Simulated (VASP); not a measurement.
A run of VASP 6.6.1 is set up as follows.

The input INCAR:

```
SYSTEM = Zr8Si15
ALGO = Normal ; EDIFF = 1E-7
ENCUT = 520 ; GGA = PE
ISIF = 2 ; ISMEAR = 0
LASPH = .True. ; LCHARG = .False.
LREAL = Auto ; LUSENCCL = .False.
LWAVE = .False. ; NBANDS = 185
NELM = 80 ; PREC = Accurate
SIGMA = 0.1
```

File KPOINTS:

```
k-points
0
Gamma
  6 6 1
  0 0 0
```

POSCAR

```
Zr8Si15
1.0
    6.6994692723      0.0000000000      0.0000000000
   -3.3497346361      5.8019105817      0.0000000000
    0.0000000000      0.0000000000     25.6955081568
Si Zr
30 16
Direct
   -0.3212177870      0.6675248782      0.0083420928
    0.3220759986     -0.0121155463      0.0083420928
   -0.0008582116      0.3445906681      0.0083420928
    0.3381830190      0.6659929169      0.0420818719
    0.0006737497      0.0055234354      0.0420818719
   -0.3388567687      0.3284836477      0.0420818719
   -0.6635190816      0.6669586009      0.1346991676
   -0.0002919343      0.0028556508      0.1346991676
   -0.3361889842      0.3301857482      0.1346991676
    0.0000000000      0.6666666667      0.1638645698
   -0.3333333333      0.0000000000      0.1659640870
   -0.6666666667      0.3333333333      0.1654947591
   -1.0000000000      0.6666666667      0.2566900820
   -0.3333333333      0.0000000000      0.2580597511
   -0.6666666667      0.3333333333      0.2573688250
   -0.3335447489      0.6656365743      0.2880547023
   -0.6674853434      0.0002114156      0.2880547023
   -0.9989699076      0.3341520101      0.2880547023
   -1.3350574635      0.6642303819      0.3803224714
   -0.6673788213      0.0017241302      0.3803224714
   -0.9975637152      0.3340454880      0.3803224714
   -0.6660395224      0.6705771854      0.4107013387
   -1.0039105187     -0.0032833744      0.4107013387
   -1.3300499589      0.3327061890      0.4107013387
   -1.6658741710      0.6691011902      0.5031707762
   -1.0024345235     -0.0016420278      0.5031707762
   -1.3316913055      0.3325408376      0.5031707762
   -1.0000000000      0.6666666667      0.5380389782
   -1.3333333333      0.0000000000      0.5389035973
   -1.6666666667      0.3333333333      0.5344621589
   -1.6666666667      0.3333333333      0.6388449368
   -1.6715797761      0.8059534622      0.6227345842
   -1.1891334284      0.3382464427      0.6227345842
   -1.1392867955      0.8558000950      0.6227345842
   -1.4991244310      0.1524392443      0.7237617918
   -1.4857725776      0.6817696580      0.7237617918
   -1.0151029913      0.1657910977      0.7237617918
   -1.0000000000      0.6666666667      0.7199688044
   -1.6666666667      0.3333333333      0.8224445405
   -1.6782208317      0.8348256945      0.8229357730
   -1.1536201405      0.3448874984      0.8229357730
   -1.1681590278      0.8202868071      0.8229357730
   -1.4764242228      0.1790837058      0.9159126635
   -1.5124170391      0.6778254048      0.9159126635
   -1.0111587381      0.1430908894      0.9159126635
   -1.0000000000      0.6666666667      0.9227458221
```

Potentials or basis: VASP PAW PBE potentials, release 64 (Si, Zr_sv).

Run with:

```sh
$ cat potpaw_PBE.64/Si/POTCAR potpaw_PBE.64/Zr_sv/POTCAR > POTCAR
$ mpirun -np 1 vasp_std > vasp.out
```

Task: What does it give for the pressure?

Result: -2.0 GPa.

Task: Predict the band gap on the k mesh.

Result: Zero (bands 156 and 157 overlap by 0.61 eV).

Task: Estimate the largest force.

Result: 0.017 eV/Å.

Forces on the atoms (eV/Å):
```
Si   0.002 -0.001  0.008
Si  -0.002 -0.001  0.008
Si   0.000  0.002  0.008
Si  -0.002  0.000 -0.003
Si   0.001 -0.002 -0.003
Si   0.001  0.002 -0.003
Si   0.000  0.000  0.009
Si   0.000  0.000  0.009
Si   0.000  0.000  0.009
Si   0.000  0.000 -0.006
Si   0.000  0.000 -0.001
Si   0.000  0.000 -0.005
Si   0.000  0.000  0.010
Si   0.000  0.000  0.009
Si   0.000  0.000  0.007
Si   0.000 -0.001 -0.006
Si  -0.001  0.001 -0.006
Si   0.001  0.000 -0.006
Si   0.001  0.002  0.004
Si   0.001 -0.002  0.004
Si  -0.002  0.000  0.004
Si   0.000  0.002  0.000
Si  -0.001 -0.001  0.000
Si   0.001 -0.001  0.000
Si  -0.003  0.004 -0.003
Si  -0.002 -0.005 -0.003
Si   0.005  0.001 -0.003
Si   0.000  0.000 -0.006
Si   0.000  0.000 -0.012
Si   0.000  0.000 -0.017
Zr   0.000  0.000 -0.013
Zr   0.009 -0.003  0.002
Zr  -0.007 -0.006  0.002
Zr  -0.002  0.009  0.002
Zr   0.001 -0.001  0.005
Zr   0.001  0.002  0.005
Zr  -0.002  0.000  0.005
Zr   0.000  0.000 -0.009
Zr   0.000  0.000  0.004
Zr  -0.003  0.010 -0.003
Zr   0.010 -0.002 -0.003
Zr  -0.007 -0.008 -0.003
Zr   0.005 -0.006  0.001
Zr   0.002  0.007  0.001
Zr  -0.007 -0.002  0.001
Zr   0.000  0.000 -0.009
```

Time and hardware: the PBE single point behind this (46 atoms in its input) needed 8.8 min on one NVIDIA H100 GPU, with one MPI rank of AMD EPYC 7R13 (Zen 3). The host and GPU were shared, so the time is rough.
